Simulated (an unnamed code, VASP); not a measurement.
## Be2CdS2: VASP beside the unnamed code

```
Be Cd S
1.0
     1.53751  -11.20824    0.00000
     1.53751   11.20824    0.00000
     0.00000    0.00000    3.07366
Be Cd S
2 1 2
Direct
  0.84877 0.15123 0.00000
  0.15123 0.84877 0.00000
  0.50000 0.50000 0.50000
  0.65152 0.34848 0.50000
  0.34848 0.65152 0.50000
```

Change from the starting cell: species swapped into the AlCr2B2 type (Cmmm, No. 65).

Alike in both runs: functional PBE; k mesh 12 × 12 × 12; occupations gaussian, width 0.1 eV; no spin polarisation.

The unnamed code relaxed the structure, and its values are those at the end. VASP's run is a single point on that final structure, the one shown.

|  | VASP | unnamed code |
| --- | --- | --- |
| version | VASP 6.6.1 | unnamed code |
| potentials or method | VASP PAW PBE potentials, release 64 (Be, Cd, S) | scalar-relativistic, plane waves, PAW |
| plane-wave cutoff (eV) | 520 | 420 |
| valence electrons in the cell | 28 | 36 |

|  | VASP | unnamed code | unnamed code less VASP |
| --- | --- | --- | --- |
| gap on the k mesh at the Fermi level (eV) | none | none | - |
| pressure (GPa) | 0.0 | 0.0 | -0.02 |

A gap of «none» marks a metal or a gap that the smearing closes. VASP's potentials hold 28 valence electrons a cell and the unnamed code's 36, so a difference there can come from the potentials and not from the codes.

Run times:

|  | VASP | unnamed code |
| --- | --- | --- |
| wall time | not given | 14 min |
| run on | 1 core | 1 thread |
| processor | Intel Xeon 8259CL | AMD EPYC (Zen 3) |
| launch command | `mpirun -np 1 vasp_std > vasp.out` | `dft run input.yaml --threads 1 --pin off --max-ram 2560MiB --backend cpu --events-out ev --progress --plain --runs-dir out` |

Each run was timed once on a shared host, so it is rough. The unnamed code's time covers its whole relaxation, of 8 steps. The unnamed code was a development build.
